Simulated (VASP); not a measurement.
# Pt (Fm-3m) in VASP: single point with r2SCAN+rVV10

Aim: the single point of Pt with r2SCAN+rVV10.

Program: VASP 6.6.1. These are calculated values, not measurements. Logs are shortened: lines on timing, memory, paths and dates and some standing lists are left out, and cuts for length are marked.

### Step 1. The cell of the first run

The structure is cubic, space group Fm-3m (No. 225). Conventional cell: a = 3.925 Å, b = 3.925 Å, c = 3.925 Å, α = 90.00°, β = 90.00°, γ = 90.00°. Pt (site symmetry m-3m) has 12 Pt at 2.78 Å within 3.7 Å.

### Step 2. Single point, r2SCAN+rVV10

POSCAR reads:

```
Pt
1.0
    0.0000000000      1.9623920486      1.9623920486
    1.9623920486      0.0000000000      1.9623920486
    1.9623920486      1.9623920486      0.0000000000
Pt
1
Direct
    0.0000000000      0.0000000000      0.0000000000
```

INCAR.step1 reads:

```
SYSTEM = Pt
ALGO = Normal ; EDIFF = 1E-5
ENCUT = 630 ; GGA = PE
GGA_COMPAT = .FALSE. ; ISMEAR = 0
LASPH = .TRUE. ; LCHARG = .FALSE.
LREAL = .FALSE. ; LWAVE = .TRUE.
NBANDS = 15 ; NELM = 120
PREC = Accurate ; SIGMA = 0.1
```

INCAR.step2 reads:

```
SYSTEM = Pt
ALGO = Normal ; BPARAM = 11.95
CPARAM = 0.0093 ; EDIFF = 1E-6
ENCUT = 630 ; GGA_COMPAT = .FALSE.
ISIF = 2 ; ISMEAR = 0
ISTART = 1 ; IVDW_NL = 2
LASPH = .TRUE. ; LCHARG = .TRUE.
LELF = .TRUE. ; LMIXTAU = .TRUE.
LREAL = .FALSE. ; LUSE_VDW = .TRUE.
LVHAR = .TRUE. ; LWAVE = .FALSE.
METAGGA = R2SCAN ; NBANDS = 15
NELM = 120 ; PREC = Accurate
SIGMA = 0.1
```

KPOINTS reads:

```
k-points
0
G
  18 18 18
  0 0 0
```

Potentials or basis: VASP PAW PBE potentials, release 64 (Pt_sv_GW).

The run is started by

```
cat potpaw_PBE.64/Pt_sv_GW/POTCAR > POTCAR
cp INCAR.step1 INCAR
mpirun -np 1 vasp_std > vasp.out
cp INCAR.step2 INCAR
mpirun -np 1 vasp_std > vasp.out
```

OUTCAR:

```text
SYSTEM = Pt
   BPARAM = 11.95
   EDIFF = 1E-6
   ENCUT = 630
   ISIF = 2
   ISMEAR = 0
   ISTART = 1
   IVDW_NL = 2
   LASPH = .TRUE.
   LREAL = .FALSE.
   METAGGA = R2SCAN
   NELM = 120
   PREC = Accurate

 ion  position               nearest neighbor table
   1  0.000  0.000  0.000-

  LATTYP: Found a face centered cubic cell.
 ALAT       =     3.9247840972

  Lattice vectors:

 A1 = (   0.0000000000,   1.9623920486,   1.9623920486)
 A2 = (   1.9623920486,   0.0000000000,   1.9623920486)
 A3 = (   1.9623920486,   1.9623920486,   0.0000000000)

Analysis of symmetry for initial positions (statically):
=====================================================================
 Subroutine PRICEL returns:
 Original cell was already a primitive cell.

 Routine SETGRP: Setting up the symmetry group for a
 face centered cubic supercell.

 Subroutine GETGRP returns: Found 48 space group operations
 (whereof 48 operations were pure point group operations)
 out of a pool of 48 trial point group operations.

The static configuration has the point symmetry O_h .

Analysis of symmetry for dynamics (positions and initial velocities):
=====================================================================
 Subroutine PRICEL returns:
 Original cell was already a primitive cell.

 Routine SETGRP: Setting up the symmetry group for a
 face centered cubic supercell.

 Subroutine GETGRP returns: Found 48 space group operations
 (whereof 48 operations were pure point group operations)
 out of a pool of 48 trial point group operations.

The dynamic configuration has the point symmetry O_h .

 Subroutine INISYM returns: Found 48 space group operations
 (whereof 48 operations are pure point group operations),
 and found     1 'primitive' translations

----------------------------------------------------------------------------------------

                                     Primitive cell

  volume of cell :      15.1143

  direct lattice vectors                    reciprocal lattice vectors
     0.000000000  1.962392049  1.962392049    -0.254791085  0.254791085  0.254791085
     1.962392049  0.000000000  1.962392049     0.254791085 -0.254791085  0.254791085
     1.962392049  1.962392049  0.000000000     0.254791085  0.254791085 -0.254791085

  length of vectors
     2.775241450  2.775241450  2.775241450     0.441311105  0.441311105  0.441311105

  position of ions in fractional coordinates (direct lattice)
     0.000000000  0.000000000  0.000000000

  ion indices of the primitive-cell ions
   primitive index   ion index
                 1           1

----------------------------------------------------------------------------------------

 KPOINTS: k-points

Automatic generation of k-mesh.
 Grid dimensions read from file:
 generate k-points for:   18   18   18

 Generating k-lattice:

  Cartesian coordinates                     Fractional coordinates (reciprocal lattice)
    -0.014155060  0.014155060  0.014155060     0.055555556  0.000000000  0.000000000
     0.014155060 -0.014155060  0.014155060     0.000000000  0.055555556  0.000000000
     0.014155060  0.014155060 -0.014155060     0.000000000  0.000000000  0.055555556

  Length of vectors
     0.024517284  0.024517284  0.024517284

  Shift w.r.t. Gamma in fractional coordinates (k-lattice)
     0.000000000  0.000000000  0.000000000

 Subroutine IBZKPT returns following result:
 ===========================================

 Found    195 irreducible k-points:

 Following reciprocal coordinates:
            Coordinates               Weight
  0.000000  0.000000  0.000000      1.000000
  0.055556  0.000000  0.000000      8.000000
  0.111111  0.000000  0.000000      8.000000
  0.166667  0.000000  0.000000      8.000000
  0.222222  0.000000  0.000000      8.000000
  0.277778  0.000000  0.000000      8.000000
[... 16 lines left out ...]
 -0.277778  0.055556  0.000000     24.000000
 -0.222222  0.055556  0.000000     24.000000
 [... further k-points ...]
   k-points           NKPTS =    195   k-points in BZ     NKDIM =    195   number of bands    NBANDS=     15
   number of dos      NEDOS =    301   number of ions     NIONS =      1
   total plane-waves  NPLWV =  13824
   dimension x,y,z NGX =    24 NGY =   24 NGZ =   24
   dimension x,y,z NGXF=    48 NGYF=   48 NGZF=   48
   ions per type =               1
   NGX,Y,Z   is equivalent  to a cutoff of  14.38, 14.38, 14.38 a.u.
   NGXF,Y,Z  is equivalent  to a cutoff of  28.75, 28.75, 28.75 a.u.
 SYSTEM =  Pt
   PREC   = accura    normal or accurate (medium, high low for compatibility)
   ISTART =      1    job   : 0-new  1-cont  2-samecut
   ICHARG =      0    charge: 1-file 2-atom 10-const
   ISPIN  =      1    spin polarized calculation?
   LNONCOLLINEAR =      F non collinear calculations
   LSORBIT =      F    spin-orbit coupling
   LASPH  =      T    aspherical Exc in radial PAW
   ENCUT  =  630.0 eV  46.30 Ry    6.80 a.u.   5.68  5.68  5.68*2*pi/ulx,y,z
   NELM   =    120;   NELMIN=  2; NELMDL=  0     # of ELM steps
   EDIFF  = 0.1E-05   stopping-criterion for ELM
   LREAL  =      F    real-space projection
   EDIFFG = 0.1E-04   stopping-criterion for IOM
   NSW    =      0    number of steps for IOM
   IBRION =     -1    ionic relax: 0-MD 1-quasi-New 2-CG
   NFREE  =      0    steps in history (QN), initial steepest desc. (CG)
   ISIF   =      2    stress and relaxation
   ISYM   =      2    0-nonsym 1-usesym 2-fastsym
   POTIM  = 0.5000    time-step for ionic-motion
   TEBEG  =    0.0;   TEEND  =   0.0 temperature during run
   PSTRESS=    0.0 pullay stress
   NELECT =      18.0000    total number of electrons
   NUPDOWN=      -1.0000    fix difference up-down
   EMIN   =  10.00;   EMAX   =-10.00  energy-range for DOS
   EFERMI =   0.00;   METHOD = LEGACY
   ISMEAR =     0;   SIGMA  =   0.10  broadening in eV -4-tet -1-fermi 0-gaus
   EFERMI_NEDOS =   21; number of points for ismear=-14 and -15
   IALGO  =     38    algorithm
   IMIX   =      4    mixing-type and parameters
     AMIX     =   0.40;   BMIX     =  1.00
     AMIX_MAG =   1.60;   BMIX_MAG =  1.00
  volume/ion in A,a.u.               =      15.11       102.00
  Fermi-wavevector in a.u.,A,eV,Ry     =   1.735281  3.279206 40.969880  3.011201
  Thomas-Fermi vector in A             =   2.808917
   LORBIT       =      0    0 simple, 1 ext, 2 COOP (PROOUT), +10 PAW based schemes
   METAGGA = R2SCAN    functional components
   LHFCALC =     F    Hartree Fock is set to
   AEXX    =    0.0000 exact exchange contribution
   IVDW_NL    =     2    kernel type
   BPARAM     =11.9500
   IVDW    =     0    specifies the selected vdW correction
   LEPSILON=     F    determine dielectric tensor
   LRPA    =     F    only Hartree local field effects (RPA)
 non-spin polarized calculation
 Gauss-broadening in eV      SIGMA  =   0.10
  energy-cutoff  :      630.00
  volume of cell :       15.11
 maximum number of plane-waves:       556
   NGX = 11   NGY = 11   NGZ = 11

 number of electron      18.0000001 magnetization

 Free energy of the ion-electron system (eV)
  ---------------------------------------------------
  ext. energy  EPLUGINS =         0.00000000
  ---------------------------------------------------
  free energy    TOTEN  =       -51.06160990 eV

  energy without entropy =      -51.05147448  energy(sigma->0) =      -51.05654219

 E-fermi :  10.4350     XC(G=0): -15.2933

 val. band max:       10.4335428016   @ k =   0.4444   0.1111   0.0000
 cond. band min:      10.4350562237   @ k =  -0.2778   0.3889   0.1667
 fundamental gap:      0.0015134221
 Fermi energy:        10.4349919970

 k-point     1 :       0.0000    0.0000    0.0000
  band No.  band energies     occupation
      1     -90.2469      2.00000
      2     -43.5933      2.00000
      3     -43.5933      2.00000
      4     -43.5933      2.00000
      5      -0.0303      2.00000
      6       6.5295      2.00000
      7       6.5295      2.00000
      8       6.5295      2.00000
      9       8.6856      2.00000
     10       8.6856      2.00000
     11      25.7840      0.00000
     12      30.9308      0.00000
     13      30.9308      0.00000
     14      30.9308      0.00000
     15      36.8930      0.00000

 k-point     2 :       0.0556    0.0000    0.0000
  band No.  band energies     occupation
      1     -90.2456      2.00000
      2     -43.6088      2.00000
      3     -43.5955      2.00000
      4     -43.5955      2.00000
      5       0.0998      2.00000
      6       6.4719      2.00000
      7       6.5812      2.00000
      8       6.5812      2.00000
      9       8.6570      2.00000
     10       8.6570      2.00000
     11      25.9842      0.00000
     12      30.2785      0.00000
     13      31.1278      0.00000
     14      31.1278      0.00000
     15      37.6170      0.00000

 k-point     3 :       0.1111    0.0000    0.0000
  band No.  band energies     occupation
      1     -90.2424      2.00000
      2     -43.6535      2.00000
      3     -43.6019      2.00000
      4     -43.6019      2.00000
      5       0.4779      2.00000
      6       6.3244      2.00000
      7       6.7158      2.00000
      8       6.7158      2.00000
      9       8.5969      2.00000
     10       8.5969      2.00000
     11      26.5289      0.00000
     12      28.8710      0.00000
     13      31.7014      0.00000
     14      31.7014      0.00000
     15      38.3076      0.00000
[... 343 lines left out ...]
 k-point    23 :      -0.2778    0.0556    0.0000
  band No.  band energies     occupation
      1     -90.2222      2.00000
      2     -43.9194      2.00000
      3     -43.6577      2.00000
      4     -43.6357      2.00000
      5       2.6427      2.00000
      6       6.4042      2.00000
      7       6.8066      2.00000
      8       6.8717      2.00000
      9       8.9266      2.00000
     10       9.6842      2.00000
     11      22.8329      0.00000
     12      27.2667      0.00000
     13      31.9095      0.00000
     14      34.6716      0.00000
     15      34.8509      0.00000

 k-point    24 :      -0.2222    0.0556    0.0000
  band No.  band energies     occupation
      1     -90.2287      2.00000
      2     -43.8352      2.00000
      3     -43.6446      2.00000
      4     -43.6228      2.00000
      5       2.0872      2.00000
      6       6.0427      2.00000
      7       6.9214      2.00000
      8       6.9885      2.00000
      9       8.5118      2.00000
     10       9.2159      2.00000
     11      24.8793      0.00000
     12      27.7599      0.00000
     13      32.4373      0.00000
     14      33.9496      0.00000
     15      35.1802      0.00000

 [... further k-points ...]

------------------------ aborting loop because EDIFF is reached ----------------------------------------

  FORCE on cell =-STRESS in cart. coord.  units (eV):
  Direction    XX          YY          ZZ          XY          YZ          ZX
  --------------------------------------------------------------------------------------
  -------------------------------------------------------------------------------------
  Total       -0.0003133     -0.0003133     -0.0003133      0.0000000      0.0000000      0.0000000
  in kB       -0.0332082     -0.0332082     -0.0332082      0.0000000      0.0000000      0.0000000
  external PRESSURE =      -0.0332082 kB  Pullay stress =       0.0000000 kB

 VOLUME and BASIS-vectors are now :
 -----------------------------------------------------------------------------
  energy-cutoff  :      630.00
  volume of cell :       15.11
      direct lattice vectors                 reciprocal lattice vectors
     0.000000000  1.962392049  1.962392049    -0.254791085  0.254791085  0.254791085
     1.962392049  0.000000000  1.962392049     0.254791085 -0.254791085  0.254791085
     1.962392049  1.962392049  0.000000000     0.254791085  0.254791085 -0.254791085

 POSITION                                       TOTAL-FORCE (eV/Angst)
 -----------------------------------------------------------------------------------
      0.00000      0.00000      0.00000         0.000000      0.000000      0.000000
 -----------------------------------------------------------------------------------
    total drift:                               -0.000000      0.000000      0.000000

  FREE ENERGIE OF THE ION-ELECTRON SYSTEM (eV)
  ---------------------------------------------------
  free  energy   TOTEN  =       -51.0616098988 eV

  energy  without entropy=      -51.0514744760  energy(sigma->0) =      -51.05654219
```

Run time: 4.8 min. Hardware: 1 thread of AMD EPYC 7R43 (Zen 3), shared host; peak memory 0.24 GiB.

What came out:

| Property | Result |
| --- | --- |
| Free energy | -51.0616 eV |
| Pressure | 0.0 GPa |
| Band gap on the k mesh | zero (bands 9 and 10 overlap by 2.37 eV) |

Levels at points of the mesh, in eV from the Fermi level:
```
           k point  band 7  band 8  band 9  band 10  band 11  band 12
(0.00, 0.00, 0.00)   -3.91   -3.91   -1.75    -1.75    15.35    20.50
(0.50, 0.00, 0.00)   -4.00   -0.29    0.02     0.02     6.15    15.01
(0.50, 0.50, 0.00)   -0.06    0.52    0.52     1.95     9.34    11.99
```

Caveat: the PAW data sets were made with another functional, which shifts forces and pressure a little; spin-orbit coupling is left out, which moves the levels of the heavy elements.
